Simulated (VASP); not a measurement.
A run of VASP 6.6.1:

File INCAR:

```
PREC     = Accurate       # precision mode
ENCUT    = 520            # plane-wave cutoff, eV
EDIFF    = 1E-7           # SCF threshold, eV
ISMEAR   = -1             # smearing method
SIGMA    = 0.05           # smearing width, eV
LREAL    = Auto         
LASPH    = T              # aspherical terms in the spheres
NELM     = 60             # most SCF steps
ALGO     = Normal         # electronic algorithm
ISIF     = 2              # what is computed and relaxed
LWAVE    = F              # write WAVECAR
LCHARG   = F              # write CHGCAR
GGA      = PE             # functional
NBANDS   = 48             # bands
```

The input KPOINTS:

```
regular mesh
0
Gamma
  2 2 2
```

File POSCAR:

```
Si
1.0
    0.0000000000      5.4300000000      5.4300000000
    5.4300000000      0.0000000000      5.4300000000
    5.4300000000      5.4300000000      0.0000000000
Si
17
Direct
   -0.0248598762      0.0741900101     -0.0255913607
    0.1310263292      0.1295943900      0.1304119061
    0.0044257976     -0.0095522248      0.5016423853
    0.1311819716      0.1295814381      0.6070224245
    0.0168248068      0.5037740797      0.0163829075
    0.1021893233      0.6930365132      0.1016844832
    0.0168437603      0.5038157123      0.4615883606
    0.1345193112      0.6184774349      0.6229007160
    0.5022846440     -0.0095303333      0.0038166165
    0.6078010853      0.1296310997      0.1304110516
    0.5024450858     -0.0094750476      0.5016498525
    0.6328994710      0.1009666142      0.6322578934
    0.4620968552      0.5038272835      0.0163135344
    0.6233779917      0.6184304107      0.1339439092
    0.5085867762      0.4739205358      0.5079950959
    0.6231989893      0.6185932268      0.6227906619
    0.8364326178      0.4904143068      0.8357414222
```

Potentials or basis: VASP PAW PBE potentials, release 64 (Si).

Command:

```sh
$ cat potpaw_PBE.64/Si/POTCAR > POTCAR
$ mpirun -np 1 vasp_std > vasp.out
```

Hardware: 1 thread of AMD EPYC 7R13, with other jobs on the host.

**Question.** Estimate the wall time of this run.

**Answer.** Run time: 8.2 min on 1 thread of AMD EPYC 7R13, with other jobs on the host, peak memory 0.43 GiB. Counts: scf iterations 15, k points 8.
